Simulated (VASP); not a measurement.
## Tm3F: relaxation of cell and atoms with PBE

Crystal: Tm3F.

```
Tm F
1.0
     0.00000    3.73814    3.73814
     3.73814    0.00000    3.73814
     3.73814    3.73814    0.00000
Tm F
3 1
Direct
  0.25000 0.25000 0.25000
  0.75000 0.75000 0.75000
  0.00000 0.00000 0.00000
  0.50000 0.50000 0.50000
```

The cell was generated, and may not be a known phase.

| Property | Result |
| --- | --- |
| Program | VASP 6.6.1 |
| Task | relaxation of cell and atoms |
| Functional | PBE |
| Potentials or basis | VASP PAW PBE potentials, release 64 (Tm_3, F), 4f in core |
| Cutoff | 600 eV |
| k mesh | 12 × 12 × 12 |
| Occupations | gaussian, width 0.1 eV |
| Spin | no spin polarisation |
| Dipole correction | no |
| Further INCAR settings | ALGO = Normal; EDIFF = 1e-07; IBRION = 2; EDIFFG = -0.01; NSW = 100; ISIF = 3 |

| Quantity | Value |
| --- | --- |
| Relaxed volume | 26.64 Å³/atom |
| Relaxed cell | a = 5.321 Å, b = 5.321 Å, c = 5.321 Å, α = 60.00°, β = 60.00°, γ = 60.00° |
| Space group after relaxing (to 0.1 Å) | Fm-3m (No. 225) |
| Energy gained by relaxing | 1.2 meV/atom |
| Ionic steps | 3 |
| Pressure after relaxing | 0.0 GPa |
| Band gap on the k mesh | zero (bands 17 and 18 overlap by 0.82 eV) |

The path:
```tsv
step	energy change (eV)	largest force (eV/Å)	pressure (GPa)	volume (Å³)
1	0.0000	0.0000	0.72	104.47
2	-0.0045	0.0000	0.10	106.25
3	-0.0046	0.0000	0.00	106.55
```

Final structure:
```xyz
4
Lattice="0.0000 3.7627 3.7627 3.7627 0.0000 3.7627 3.7627 3.7627 0.0000" Properties=species:S:1:pos:R:3 pbc="T T T"
Tm    1.8814    1.8814    1.8814
Tm    5.6441    5.6441    5.6441
Tm    0.0000    0.0000    0.0000
F     3.7627    3.7627    3.7627
```

Levels at points of the mesh, in eV from the Fermi level:
```
           k point  band 14  band 15  band 16  band 17  band 18  band 19  band 20  band 21
(0.00, 0.00, 0.00)    -4.04    -0.93    -0.93     0.63     0.63     0.63     0.87     0.87
(0.50, 0.00, 0.00)    -2.01    -1.43    -0.12     0.05     0.05     0.77     0.77     0.85
(0.50, 0.50, 0.00)    -1.94    -1.75    -1.14    -0.39     0.47     0.57     0.57     1.96
```

Run time: 5.7 min on 1 thread of Intel(R) Xeon(R) 6975P-C (Granite Rapids), with other jobs on the host, peak memory 0.39 GiB.

Caveat: spin-orbit coupling is left out, which moves the levels of the heavy elements; the 4f electrons are frozen in the core, so they carry no moment and show no levels; the run has no spin polarisation. Spin polarisation is off, so any magnetic state and its effect on volume and gap are missing.
